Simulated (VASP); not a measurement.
# LiBr (Fm-3m) in VASP: further runs

Runs on LiBr. Level: PBE. Tasks: single point.

Everything below comes from runs of VASP 6.6.1. Logs are shortened: lines on timing, memory, paths and dates and some standing lists are left out, and cuts for length are marked.

## (1) The cell of the first run

The structure is cubic, space group Fm-3m (No. 225). The conventional cell has a = 5.547 Å, b = 5.547 Å, c = 5.547 Å, α = 90.00°, β = 90.00°, γ = 90.00°. Within 3.7 Å of Li (site symmetry m-3m) lie 6 Br at 2.77 Å. Within 3.7 Å of Br (site symmetry m-3m) lie 6 Li at 2.77 Å.

## (2) Single point, PBE

Input file INCAR:

```
PREC     = Accurate       # precision mode
ENCUT    = 750            # plane-wave cutoff, eV
EDIFF    = 1E-6           # SCF threshold, eV
ISMEAR   = 0              # smearing method
SIGMA    = 0.01           # smearing width, eV
LREAL    = False          # projectors in reciprocal space
LASPH    = True           # aspherical terms in the spheres
NELM     = 120            # most SCF steps
ALGO     = Normal         # electronic algorithm
ISIF     = 2              # what is computed and relaxed
LWAVE    = False          # write WAVECAR
LCHARG   = True           # write CHGCAR
GGA      = PE             # functional
LELF     = True           # ELF
LVHAR    = True         
NBANDS   = 12             # bands
GGA_COMPAT= False
```

Input file KPOINTS:

```
regular mesh
0
Gamma
  2 2 2
```

Input file POSCAR:

```
LiBr
1.0
    0.0000000000      2.7733468800      2.7733468800
    2.7733468800      0.0000000000      2.7733468800
    2.7733468800      2.7733468800      0.0000000000
Li Br
1 1
Direct
    0.0000000000      0.0000000000      0.0000000000
    0.5000000000      0.5000000000      0.5000000000
```

Potentials or basis: VASP PAW PBE potentials, release 64 (Li_sv, Br).

On the command line:

```bash
$ cat potpaw_PBE.64/Li_sv/POTCAR potpaw_PBE.64/Br/POTCAR > POTCAR
$ mpirun -np 1 vasp_std > vasp.out
```

OUTCAR:

```text
PREC = Accurate
   ENCUT = 750
   EDIFF = 1E-6
   ISMEAR = 0
   LREAL = False
   LASPH = True
   NELM = 120
   ISIF = 2
   GGA = PE

 ion  position               nearest neighbor table
   1  0.000  0.000  0.000-
   2  0.500  0.500  0.500-

  LATTYP: Found a face centered cubic cell.
 ALAT       =     5.5466937600

  Lattice vectors:

 A1 = (   0.0000000000,   2.7733468800,   2.7733468800)
 A2 = (   2.7733468800,   0.0000000000,   2.7733468800)
 A3 = (   2.7733468800,   2.7733468800,   0.0000000000)

Analysis of symmetry for initial positions (statically):
=====================================================================
 Subroutine PRICEL returns:
 Original cell was already a primitive cell.

 Routine SETGRP: Setting up the symmetry group for a
 face centered cubic supercell.

 Subroutine GETGRP returns: Found 48 space group operations
 (whereof 48 operations were pure point group operations)
 out of a pool of 48 trial point group operations.

The static configuration has the point symmetry O_h .

Analysis of symmetry for dynamics (positions and initial velocities):
=====================================================================
 Subroutine PRICEL returns:
 Original cell was already a primitive cell.

 Routine SETGRP: Setting up the symmetry group for a
 face centered cubic supercell.

 Subroutine GETGRP returns: Found 48 space group operations
 (whereof 48 operations were pure point group operations)
 out of a pool of 48 trial point group operations.

The dynamic configuration has the point symmetry O_h .

 Subroutine INISYM returns: Found 48 space group operations
 (whereof 48 operations are pure point group operations),
 and found     1 'primitive' translations

----------------------------------------------------------------------------------------

                                     Primitive cell

  volume of cell :      42.6621

  direct lattice vectors                    reciprocal lattice vectors
     0.000000000  2.773346880  2.773346880    -0.180287581  0.180287581  0.180287581
     2.773346880  0.000000000  2.773346880     0.180287581 -0.180287581  0.180287581
     2.773346880  2.773346880  0.000000000     0.180287581  0.180287581 -0.180287581

  length of vectors
     3.922104771  3.922104771  3.922104771     0.312267250  0.312267250  0.312267250
[... 65 lines left out ...]
   ISIF   =      2    stress and relaxation
   ISYM   =      2    0-nonsym 1-usesym 2-fastsym
   POTIM  = 0.5000    time-step for ionic-motion
   TEBEG  =    0.0;   TEEND  =   0.0 temperature during run
   PSTRESS=    0.0 pullay stress
   NELECT =      10.0000    total number of electrons
   NUPDOWN=      -1.0000    fix difference up-down
   EMIN   =  10.00;   EMAX   =-10.00  energy-range for DOS
   EFERMI =   0.00;   METHOD = LEGACY
   ISMEAR =     0;   SIGMA  =   0.01  broadening in eV -4-tet -1-fermi 0-gaus
   EFERMI_NEDOS =   21; number of points for ismear=-14 and -15
   IALGO  =     38    algorithm
   IMIX   =      4    mixing-type and parameters
     AMIX     =   0.40;   BMIX     =  1.00
     AMIX_MAG =   1.60;   BMIX_MAG =  1.00
  volume/ion in A,a.u.               =      21.33       143.95
  Fermi-wavevector in a.u.,A,eV,Ry     =   1.009394  1.907478 13.862648  1.018876
  Thomas-Fermi vector in A             =   2.142319
   LORBIT       =      0    0 simple, 1 ext, 2 COOP (PROOUT), +10 PAW based schemes
   GGA     = PE    functional components
   LHFCALC =     F    Hartree Fock is set to
   AEXX    =    0.0000 exact exchange contribution
   IVDW    =     0    specifies the selected vdW correction
   LEPSILON=     F    determine dielectric tensor
   LRPA    =     F    only Hartree local field effects (RPA)
 non-spin polarized calculation
 Gauss-broadening in eV      SIGMA  =   0.01
  energy-cutoff  :      750.00
  volume of cell :       42.66
 maximum number of plane-waves:      2012
 NGX is ok and might be reduce to    36
   NGX = 17   NGY = 17   NGZ = 17

 number of electron      10.0000000 magnetization

 Free energy of the ion-electron system (eV)
  ---------------------------------------------------
  ext. energy  EPLUGINS =         0.00000000
  ---------------------------------------------------
  free energy    TOTEN  =        -6.03096013 eV

  energy without entropy =       -6.03096013  energy(sigma->0) =       -6.03096013

 E-fermi :   0.5177     XC(G=0):  -8.2124

 val. band max:        0.3884091910   @ k =   0.0000   0.0000   0.0000
 cond. band min:       5.1370865829   @ k =   0.0000   0.0000   0.0000
 fundamental gap:      4.7486773919
 Fermi energy:         0.5177455700

 k-point     1 :       0.0000    0.0000    0.0000
  band No.  band energies     occupation
      1     -44.4895      2.00000
      2     -12.9116      2.00000
      3       0.3884      2.00000
      4       0.3884      2.00000
      5       0.3884      2.00000
      6       5.1371      0.00000
      7      10.7426      0.00000
      8      10.7426      0.00000
      9      10.7426      0.00000
     10      12.3100      0.00000
     11      12.3100      0.00000
     12      12.3100      0.00000
[... 16 lines left out ...]
 k-point     3 :       0.5000    0.5000    0.0000
  band No.  band energies     occupation
      1     -44.4884      2.00000
      2     -12.2729      2.00000
      3      -2.4338      2.00000
      4      -0.7280      2.00000
      5      -0.7280      2.00000
      6       6.4271      0.00000
      7       7.4317      0.00000
      8      11.7765      0.00000
      9      12.5157      0.00000
     10      12.5157      0.00000
     11      15.8723      0.00000
     12      17.6252      0.00000

------------------------ aborting loop because EDIFF is reached ----------------------------------------

  FORCE on cell =-STRESS in cart. coord.  units (eV):
  Direction    XX          YY          ZZ          XY          YZ          ZX
  --------------------------------------------------------------------------------------
  -------------------------------------------------------------------------------------
  Total        1.1665067      1.1665067      1.1665067      0.0000000      0.0000000     -0.0000000
  in kB       43.8081846     43.8081846     43.8081846      0.0000000      0.0000000     -0.0000000
  external PRESSURE =      43.8081846 kB  Pullay stress =       0.0000000 kB

 VOLUME and BASIS-vectors are now :
 -----------------------------------------------------------------------------
  energy-cutoff  :      750.00
  volume of cell :       42.66
      direct lattice vectors                 reciprocal lattice vectors
     0.000000000  2.773346880  2.773346880    -0.180287581  0.180287581  0.180287581
     2.773346880  0.000000000  2.773346880     0.180287581 -0.180287581  0.180287581
     2.773346880  2.773346880  0.000000000     0.180287581  0.180287581 -0.180287581

 POSITION                                       TOTAL-FORCE (eV/Angst)
 -----------------------------------------------------------------------------------
      0.00000      0.00000      0.00000         0.000000      0.000000      0.000000
      2.77335      2.77335      2.77335        -0.000000     -0.000000     -0.000000
 -----------------------------------------------------------------------------------
    total drift:                                0.000000      0.000000      0.000000

  FREE ENERGIE OF THE ION-ELECTRON SYSTEM (eV)
  ---------------------------------------------------
  free  energy   TOTEN  =        -6.0309601291 eV

  energy  without entropy=       -6.0309601291  energy(sigma->0) =       -6.03096013
```

Wall time 11 s (1 thread of Intel Xeon 8259CL, shared host); peak memory 0.2 GiB.

Results:

- Free energy: -6.0310 eV
- Pressure: 4.4 GPa
- Band gap on the k mesh: 4.75 eV, direct

Caveat: the k points lie up to 0.98 Å⁻¹ apart.

[end of part 1 of 2]
